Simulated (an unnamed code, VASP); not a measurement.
# Two plane-wave programs on TaW2

```
CELL_PARAMETERS angstrom
4.72742 0.00000 0.00000
-2.36371 4.09407 0.00000
0.00000 0.00000 5.90784
ATOMIC_POSITIONS crystal
Ta 0.33333 0.66667 0.25000
Ta 0.66667 0.33333 0.75000
W 0.00000 0.00000 0.00000
W 0.00000 0.00000 0.50000
W 0.33333 0.66667 0.75000
W 0.66667 0.33333 0.25000
```

Change from the starting cell: species swapped into the Sc2In type (P6_3/mmc, No. 194).

Alike in both runs: task single point; functional PBE; k mesh 6 × 6 × 4; occupations gaussian, width 0.1 eV; no spin polarisation.

|  | VASP | unnamed code |
| --- | --- | --- |
| version | VASP 6.6.1 | unnamed code |
| potentials or method | VASP PAW PBE potentials, release 64 (Ta_pv, W_sv) | scalar-relativistic, plane waves, PAW |
| plane-wave cutoff (eV) | 520 | 420 |
| valence electrons in the cell | 78 | 82 |

|  | VASP | unnamed code | unnamed code less VASP |
| --- | --- | --- | --- |
| gap on the k mesh at the Fermi level (eV) | none | none | - |
| pressure (GPa) | -19.4 | -19.5 | -0.15 |
| traceless stress, the component that is largest in VASP (GPa) | -19.55 | -19.45 | +0.105 |

A gap of «none» marks a metal or a gap that the smearing closes. VASP's potentials hold 78 valence electrons a cell and the unnamed code's 82, so a difference there can come from the potentials and not from the codes.

Spin-orbit coupling is off throughout.

Run times:

|  | VASP | unnamed code |
| --- | --- | --- |
| wall time | not given | 13 s |
| run on | 1 core | 1 thread |
| processor | AMD EPYC 9R45 (Zen 5) | AMD EPYC (Zen 3) |
| launch command | `mpirun -np 1 vasp_std > vasp.out` | `dft run input.yaml --threads 1 --pin off --max-ram 2560MiB --backend cpu --events-out ev --progress --plain --runs-dir out` |

Each run was timed once on a host shared with other jobs, which can slow it. A run may also have computed things that aren't shown. The unnamed code was a development build.
